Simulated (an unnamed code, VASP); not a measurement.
## Two plane-wave programs on Pb

```
Pb
1.0
     0.00000    2.53528    2.53528
     2.53528    0.00000    2.53528
     2.53528    2.53528    0.00000
Pb
1
Direct
  0.00000 0.00000 0.00000
```

Alike in both runs: functional PBE; k mesh 6 × 6 × 6; occupations gaussian, width 0.1 eV; no spin polarisation.

The unnamed code relaxed the structure, and its values are those at the end. VASP's run is a single point on that final structure, the one shown.

```csv
,VASP,unnamed code
version,VASP 6.6.1,unnamed code
potentials or method,"VASP PAW PBE potentials, release 64 (Pb_d), cutoff 500 eV","scalar-relativistic, plane waves, PAW"
valence electrons in the cell,14,14
```

```csv
,VASP,unnamed code,unnamed code less VASP
gap on the k mesh at the Fermi level (eV),none,none,-
pressure (GPa),0.1,0.1,+0.03
```

A gap of «none» marks a metal or a gap that the smearing closes.

Neither program's run includes spin-orbit coupling.

Cost of the runs:

|  | unnamed code | VASP |
| --- | --- | --- |
| wall time | 4.7 s | not given |
| run on | 2 threads | 1 core |
| processor | Arm Neoverse V1 | Intel Xeon Platinum 8488C (Sapphire Rapids) |
| launch command | `dft run input.yaml --threads 2 --pin off --max-ram 5120MiB --backend cpu --events-out ev --progress --plain --runs-dir out` | `mpirun -np 1 vasp_std > vasp.out` |

Each run was timed once on a shared host, so it is rough. The unnamed code's time covers its whole relaxation, of 7 steps. The unnamed code was a development build. These times show the scale of the cost.
